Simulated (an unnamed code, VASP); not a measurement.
## Two plane-wave programs on Rb

```
CELL_PARAMETERS angstrom
-4.20202 4.20202 2.26643
4.20202 -4.20202 2.26643
4.20202 4.20202 -2.26643
ATOMIC_POSITIONS crystal
Rb 0.62500 0.87500 0.75000
Rb 0.37500 0.12500 0.25000
```

Change from the starting cell: volume scaled by 0.84, PAW files.

Alike in both runs: task single point; functional PBE; k mesh 9 × 9 × 9; occupations fermi-dirac, width 0.08 eV; no spin polarisation.

|  | VASP | unnamed code |
| --- | --- | --- |
| version | VASP 6.6.1 | unnamed code |
| potentials or method | VASP PAW PBE potentials, release 64 (Rb_sv) | PAW with the unnamed code's default frozen-core files, scalar-relativistic |
| plane-wave cutoff (eV) | 520 | 420 |
| valence electrons in the cell | 18 | 18 |

|  | VASP | unnamed code | unnamed code less VASP |
| --- | --- | --- | --- |
| pressure (GPa) | 0.6 | 0.6 | 0.00 |

Run times:

- unnamed code: 10 s of wall time on 1 thread of an Arm Neoverse V1, started by `dft run input.yaml --threads 1 --pin off --max-ram 2048MiB --backend cpu --events-out ev --progress --plain --runs-dir out`.

Each time is that of a single run on a shared host, so it is rough. A run may also have computed things that aren't shown. The unnamed code was a development build.
